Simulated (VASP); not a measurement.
Runs of VASP 6.6.1 on LaTe. The structure is that of space group Fm-3m (No. 225), or close to it. The cells are those of the table. 

```csv
cell,gap on the mesh (eV),pressure (GPa)
"a = 4.601 Å, angles 60.0°, 2 atoms",none,-4.1
"a = 4.511 Å, angles 60.0°, 2 atoms",none,(b)
"a = 4.541 Å, angles 60.0°, 2 atoms",none,-2.1
"a = 4.556 Å, angles 60.0°, 2 atoms",none,-2.7
"a = 4.480 Å, angles 60.0°, 2 atoms",none,(a)
```

Alike in all rows: task electric field gradients; level LDA; potentials or basis VASP PAW LDA potentials, release 64 (La, Te); no spin polarisation; k mesh 10 × 10 × 10; cutoff (eV) 520; smearing fermi-dirac 0.08 eV.

Problem. Estimate the missing entries.

Solution. (a) 0.4; (b) -0.9.

Caveats: spin-orbit coupling is left out, which moves the levels of the heavy elements; an odd number of electrons without spin polarisation forces a metal; a magnetic or distorted state may lie lower; the cell stands under tension (at least some runs).

A k mesh can miss the band edges, and the runs leave out spin-orbit coupling on La, Te.

A gap of «none» marks levels without a gap at the run's occupations.

Timing: 5 timed runs behind this (inputs of 2 atoms) needed 1.8 to 2.1 min of wall time each (median 1.8 min), on one MPI rank of virtual AMD Turin. Launch command: `mpirun -np 1 vasp_std > vasp.out`. The hosts were shared with other jobs, which can slow a run.
